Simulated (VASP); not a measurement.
Set up this calculation in VASP 6.6.1, as the native input.

```yaml
Task: single point
Functional: HF
Potentials_or_basis: VASP PAW PBE potentials, release 64 (Al)
Cutoff: 520 eV
k_mesh: 6 × 6 × 6
Occupations: fermi-dirac, width 0.05 eV
Spin: no spin polarisation
Dipole_correction: no
Grid_for_exact_exchange_PRECFOCK: Normal
Further_INCAR_settings: ALGO = Normal; EDIFF = 1e-06; NBANDS = 8
Share_of_exact_exchange: 1
```

Al:

```
CELL_PARAMETERS angstrom
-1.57590 1.65692 1.65798
1.47948 -1.59764 1.50228
1.61445 1.63620 -1.59870
ATOMIC_POSITIONS crystal
Al 0.00000 0.00000 0.00000
```

These files were run (other wordings do the same):

POSCAR

```
Al
1.0
   -1.5759003900      1.6569236100      1.6579838500
    1.4794763400     -1.5976414500      1.5022776300
    1.6144548200      1.6361958800     -1.5987016800
Al
1
Direct
    0.0000000000      0.0000000000      0.0000000000
```

INCAR.step1

```
  PREC = Accurate
  ENCUT = 520
  EDIFF = 1E-5
  ISMEAR = -1
  SIGMA = 0.05
  LREAL = False
  LASPH = True
  NELM = 100
  ALGO = Normal
  ISIF = 2
  LWAVE = True
  LCHARG = False
  NBANDS = 8
  GGA = PE
```

INCAR.step2

```
  PREC = Accurate
  ENCUT = 520
  EDIFF = 1E-6
  ISMEAR = -1
  SIGMA = 0.05
  LREAL = False
  LASPH = True
  NELM = 100
  ALGO = Normal
  ISIF = 2
  LWAVE = False
  LCHARG = False
  GGA = PE
  LHFCALC = True
  AEXX = 1.0
  ALDAC = 0.0
  AGGAC = 0.0
  PRECFOCK = Normal
  NBANDS = 8
  ISTART = 1
```

KPOINTS

```
Automatic mesh
0
Gamma
  6 6 6
```

Potentials or basis: VASP PAW PBE potentials, release 64 (Al).

Launch:

```bash
$ cat potpaw_PBE.64/Al/POTCAR > POTCAR
$ cp INCAR.step1 INCAR
$ mpirun -np 1 vasp_std > vasp.out
$ cp INCAR.step2 INCAR
$ mpirun -np 1 vasp_std > vasp.out
```

It gave:

| Quantity | Value |
| --- | --- |
| Pressure | 19.2 GPa |
| Band gap on the k mesh | zero (an odd number of electrons rules out a gap without spin polarisation) |

Caveat: the k points lie up to 0.47 Å⁻¹ apart, too coarse for converged energies and pressures of a metal; the PAW data sets were made with another functional, which shifts forces and pressure a little.

Run time: 12 min on 1 thread of Intel(R) Xeon(R) Platinum 8259CL CPU @ 2.50GHz (Skylake/Cascade Lake), on a shared host, peak memory 0.14 GiB.
